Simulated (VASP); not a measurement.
# GdN (Fm-3m) in VASP: single point with PBEsol+U

Aim: the single point of GdN with PBEsol+U.

All numbers are computed with VASP 6.6.1; they aren't measurements. Logs are shortened: lines on timing, memory, paths and dates and some standing lists are left out, and cuts for length are marked.

**1. The cell of the first run**

It takes space group Fm-3m (No. 225, cubic). Conventional cell: a = 4.999 Å, b = 4.999 Å, c = 4.999 Å, α = 90.00°, β = 90.00°, γ = 90.00°. Within 3.3 Å of Gd (site symmetry m-3m) lie 6 N at 2.50 Å. Within 3.3 Å of N (site symmetry m-3m) lie 6 Gd at 2.50 Å.

**2. Single point, PBEsol+U, collinear spin**

INCAR reads:

```
SYSTEM = GdN
ALGO     = Normal         ! electronic algorithm
EDIFF    = 1E-6           ! SCF threshold, eV
ENCUT    = 600            ! plane-wave cutoff, eV
GGA      = PS             ! functional
GGA_COMPAT= .FALSE.      
ISIF     = 2              ! what is computed and relaxed
ISMEAR   = 0              ! smearing method
ISPIN    = 2              ! spin polarisation
LASPH    = .TRUE.         ! aspherical terms in the spheres
LCHARG   = .TRUE.         ! write CHGCAR
LDAU     = .TRUE.         ! DFT+U
LDAUJ    = 0.9 0        
LDAUL    = 3 -1           ! shell
LDAUPRINT= 1            
LDAUTYPE = 1            
LDAUU    = 5 0            ! U, eV
LELF     = .TRUE.         ! ELF
LMAXMIX  = 6              ! l up to which the mixer works
LORBIT   = 11             ! projections on sites
LREAL    = .FALSE.        ! projectors in reciprocal space
LVHAR    = .TRUE.       
LWAVE    = .FALSE.        ! write WAVECAR
MAGMOM   = 7.46 -0.45     ! initial moments
NBANDS   = 22             ! bands
NELM     = 200            ! most SCF steps
NUPDOWN  = 6.3            ! fixed moment
PREC     = Accurate       ! precision mode
SIGMA    = 0.05           ! smearing width, eV
```

KPOINTS reads:

```
k-points
0
G
  7 7 7
  0 0 0
```

POSCAR reads:

```
GdN
1.0
    0.0000000000      2.4994985700      2.4994985700
    2.4994985700      0.0000000000      2.4994985700
    2.4994985700      2.4994985700      0.0000000000
Gd N
1 1
Direct
    0.5000000000      0.5000000000      0.5000000000
    0.0000000000      0.0000000000      0.0000000000
```

Potentials or basis: VASP PAW PBE potentials, release 64 (Gd, N).

The run is started by

```
$ cat potpaw_PBE.64/Gd/POTCAR potpaw_PBE.64/N/POTCAR > POTCAR
$ mpirun -np 1 vasp_std > vasp.out
```

OUTCAR:

```text
SYSTEM = GdN
   EDIFF = 1E-6
   ENCUT = 600
   GGA = PS
   ISIF = 2
   ISMEAR = 0
   ISPIN = 2
   LASPH = .TRUE.
   LORBIT = 11
   LREAL = .FALSE.
   NELM = 200
   NUPDOWN = 6.3
   PREC = Accurate

 ion  position               nearest neighbor table
   1  0.500  0.500  0.500-   2 2.50   2 2.50   2 2.50   2 2.50   2 2.50   2 2.50
   2  0.000  0.000  0.000-   1 2.50   1 2.50   1 2.50   1 2.50   1 2.50   1 2.50

  LATTYP: Found a face centered cubic cell.
 ALAT       =     4.9989971400

  Lattice vectors:

 A1 = (   0.0000000000,   2.4994985700,   2.4994985700)
 A2 = (   2.4994985700,   0.0000000000,   2.4994985700)
 A3 = (   2.4994985700,   2.4994985700,   0.0000000000)

Analysis of symmetry for initial positions (statically):
=====================================================================
 Subroutine PRICEL returns:
 Original cell was already a primitive cell.

 Routine SETGRP: Setting up the symmetry group for a
 face centered cubic supercell.

 Subroutine GETGRP returns: Found 48 space group operations
 (whereof 48 operations were pure point group operations)
 out of a pool of 48 trial point group operations.

The static configuration has the point symmetry O_h .

Analysis of symmetry for dynamics (positions and initial velocities):
=====================================================================
 Subroutine PRICEL returns:
 Original cell was already a primitive cell.

 Routine SETGRP: Setting up the symmetry group for a
 face centered cubic supercell.

 Subroutine GETGRP returns: Found 48 space group operations
 (whereof 48 operations were pure point group operations)
 out of a pool of 48 trial point group operations.

The dynamic configuration has the point symmetry O_h .

Analysis of structural, dynamic, and magnetic symmetry:
=====================================================================
 Subroutine PRICEL returns:
 Original cell was already a primitive cell.

 Routine SETGRP: Setting up the symmetry group for a
 face centered cubic supercell.

 Subroutine GETGRP returns: Found 48 space group operations
 (whereof 48 operations were pure point group operations)
[... 175 lines left out ...]
  o =  0.9880  v =  0.0000  1.0000 -0.0000  0.0000  0.0000 -0.0000  0.0000  0.0000  0.0000  0.0000  0.0000  0.0000  0.0000  0.0000      0.0000  0.0000  0.0000  0.0000  0.0000  0.0000  0.0000  0.0000  0.0000  0.0000  0.0000  0.0000  0.0000  0.0000
  o =  0.9883  v =  0.6124 -0.0000 -0.7906 -0.0000  0.0001 -0.0002  0.0001  0.0000  0.0000  0.0000  0.0000  0.0000  0.0000  0.0000      0.0000  0.0000  0.0000  0.0000  0.0000  0.0000  0.0000  0.0000  0.0000  0.0000  0.0000  0.0000  0.0000  0.0000
  o =  0.9883  v = -0.0001 -0.0000  0.0001  0.0000  0.7879  0.0819  0.6103  0.0000  0.0000  0.0000  0.0000  0.0000  0.0000  0.0000      0.0000  0.0000  0.0000  0.0000  0.0000  0.0000  0.0000  0.0000  0.0000  0.0000  0.0000  0.0000  0.0000  0.0000
  o =  0.9883  v = -0.0001 -0.0000  0.0001  0.0000  0.0648 -0.9966  0.0502  0.0000  0.0000  0.0000  0.0000  0.0000  0.0000  0.0000      0.0000  0.0000  0.0000  0.0000  0.0000  0.0000  0.0000  0.0000  0.0000  0.0000  0.0000  0.0000  0.0000  0.0000

 number of electron      23.0000005 magnetization       6.3000141

 Free energy of the ion-electron system (eV)
  ---------------------------------------------------
  ext. energy  EPLUGINS =         0.00000000
  ---------------------------------------------------
  free energy    TOTEN  =       -22.98475535 eV

  energy without entropy =      -22.98348164  energy(sigma->0) =      -22.98411849

 E-fermi :   5.6989     XC(G=0): -11.7904

 val. band max:        5.6350464042   @ k =   0.4286   0.2857   0.1429
 cond. band min:       2.7054229382   @ k =   0.2857   0.1429   0.0000
 fundamental gap:     -2.9296234660
 Fermi energy:         2.6840746141

 spin component 1

 k-point     1 :       0.0000    0.0000    0.0000
  band No.  band energies     occupation
      1     -39.9120      1.00000
      2     -16.9108      1.00000
      3     -16.9108      1.00000
      4     -16.9108      1.00000
      5      -9.2992      1.00000
      6      -1.6111      1.00000
[... 489 lines left out ...]
     21      15.0249      0.00000
     22      16.5489      0.00000
 Fermi energy:         5.6989220767

 spin component 2

 k-point     1 :       0.0000    0.0000    0.0000
  band No.  band energies     occupation
      1     -36.9032      1.00000
      2     -14.7741      1.00000
      3     -14.7741      1.00000
      4     -14.7741      1.00000
      5      -9.7456      1.00000
      6       2.6464      1.00000
[... 489 lines left out ...]
     21      15.4460      0.00000
     22      17.2326      0.00000

------------------------ aborting loop because EDIFF is reached ----------------------------------------

  FORCE on cell =-STRESS in cart. coord.  units (eV):
  Direction    XX          YY          ZZ          XY          YZ          ZX
  --------------------------------------------------------------------------------------
  -------------------------------------------------------------------------------------
  Total       -1.2367745     -1.2367745     -1.2367745      0.0000000      0.0000000     -0.0000000
  in kB      -63.4471931    -63.4471931    -63.4471931      0.0000000      0.0000000     -0.0000000
  external PRESSURE =     -63.4471931 kB  Pullay stress =       0.0000000 kB

 VOLUME and BASIS-vectors are now :
 -----------------------------------------------------------------------------
  energy-cutoff  :      600.00
  volume of cell :       31.23
      direct lattice vectors                 reciprocal lattice vectors
     0.000000000  2.499498570  2.499498570    -0.200040122  0.200040122  0.200040122
     2.499498570  0.000000000  2.499498570     0.200040122 -0.200040122  0.200040122
     2.499498570  2.499498570  0.000000000     0.200040122  0.200040122 -0.200040122

 POSITION                                       TOTAL-FORCE (eV/Angst)
 -----------------------------------------------------------------------------------
      2.49950      2.49950      2.49950         0.000000      0.000000     -0.000000
      0.00000      0.00000      0.00000        -0.000000     -0.000000      0.000000
 -----------------------------------------------------------------------------------
    total drift:                                0.000000      0.000000      0.000000

  FREE ENERGIE OF THE ION-ELECTRON SYSTEM (eV)
  ---------------------------------------------------
  free  energy   TOTEN  =       -22.9847553469 eV

  energy  without entropy=      -22.9834816395  energy(sigma->0) =      -22.98411849

 total charge

# of ion       s       p       d       f       tot
--------------------------------------------------
    1        2.030   5.628   0.578   6.982  15.218
    2        1.250   2.321   0.000   0.000   3.571
--------------------------------------------------
tot          3.280   7.949   0.578   6.982  18.788

 magnetization (x)

# of ion       s       p       d       f       tot
--------------------------------------------------
    1       -0.004  -0.082  -0.051   6.834   6.697
    2       -0.012  -0.295   0.000   0.000  -0.307
--------------------------------------------------
tot         -0.016  -0.376  -0.051   6.834   6.391
```

stdout:

```text
POSCAR found type information on POSCAR GdN
 POSCAR found :  2 types and       2 ions
 scaLAPACK will be used
 -----------------------------------------------------------------------------
|                                                                             |
|                                                                             |
|     You enforced a specific xc type in the INCAR file but a different       |
|     I HOPE YOU KNOW WHAT YOU ARE DOING!                                     |
|                                                                             |
 -----------------------------------------------------------------------------

 LDA part: xc-table for (Slater+PW92), standard interpolation
 POSCAR, INCAR and KPOINTS ok, starting setup
 FFT: planning ... GRIDC
 FFT: planning ... GRID_SOFT
 FFT: planning ... GRID
 WAVECAR not read
 entering main loop
```

Run time: 1.7 min. Hardware: 1 thread of Intel Xeon 8481C, shared host; peak memory 0.2 GiB.

What came out:

```
Free energy                                           : -22.9848 eV
Pressure                                              : -6.3 GPa
Net moment                                            : 6.30 μB per cell
Site moments                                          : Gd +6.70; N -0.31 μB
Valence electrons inside the program's atomic spheres : Gd 15.22; N 3.57
```

Eigenvalues of the final occupation matrices:
| site | spin | trace | eigenvalues |
| --- | --- | --- | --- |
| site 1 f | 1 | 6.91 | 0.99 0.99 0.99 0.99 0.99 0.99 0.99 |
| site 1 f | 2 | 0.08 | 0.01 0.01 0.01 0.01 0.02 0.02 0.02 |

Caveat: the cell stands under tension; the PAW data sets were made with another functional, which shifts forces and pressure a little; spin-orbit coupling is left out, which moves the levels of the heavy elements; the total moment is fixed, so each spin has its own Fermi level and the state may be an excited one; a cell with one magnetic atom can't hold antiferromagnetic order, which such compounds often take.
